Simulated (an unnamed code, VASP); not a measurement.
# One calculation of TiH5, two programs

```
CELL_PARAMETERS angstrom
2.53627 0.00000 0.00000
-1.26814 2.19648 0.00000
0.00000 0.00000 12.69122
ATOMIC_POSITIONS crystal
Ti 0.00000 0.00000 0.00000
H 0.66667 0.33333 0.16976
H 0.00000 0.00000 0.33337
H 0.66667 0.33333 0.50000
H 0.00000 0.00000 0.66663
H 0.66667 0.33333 0.83024
```

Change from the starting cell: species swapped into the Li5Mg type (P-6m2, No. 187).

Alike in both runs: task relaxation of cell and atoms; functional PBE; k mesh 6 × 6 × 2; occupations gaussian, width 0.1 eV; no spin polarisation.

|  | VASP | unnamed code |
| --- | --- | --- |
| version | VASP 6.6.1 | unnamed code |
| potentials or method | VASP PAW PBE potentials, release 64 (Ti_sv, H) | scalar-relativistic, plane waves, PAW |
| plane-wave cutoff (eV) | 600 | 420 |
| valence electrons in the cell | 17 | 17 |

```tsv
	VASP	unnamed code	unnamed code less VASP
gap on the k mesh at the Fermi level, each at its own relaxed structure (eV)	none	none	-
relaxed volume (Å³/atom)	6.50	8.56	+2.057
relaxed length of the cell vector where the two differ most in proportion (Å)	4.572	7.617	+3.0446
```

A gap of «none» marks a metal or a gap that the smearing closes. One of these differences is far larger than is usual between the two programs; its cause wasn't traced.

The k mesh is coarse, so the values compare programs but aren't converged. Noted on VASP's run: the volume moved by over 15 %.

How long it took:

|  | VASP | unnamed code |
| --- | --- | --- |
| wall time | not given | 28 s |
| run on | 1 core | 1 thread |
| processor | Intel Xeon Platinum 8488C (Sapphire Rapids) | Intel Xeon Platinum 8488C (Sapphire Rapids) |
| launch command | `mpirun -np 1 vasp_std > vasp.out` | `dft run input.yaml --threads 1 --pin off --max-ram 2560MiB --backend cpu --events-out ev --progress --plain --runs-dir out` |

Each time is that of a single run on a shared host, so it is rough. The unnamed code's time covers its whole relaxation, of 18 steps. The unnamed code was a development build. These times show the scale of the cost.
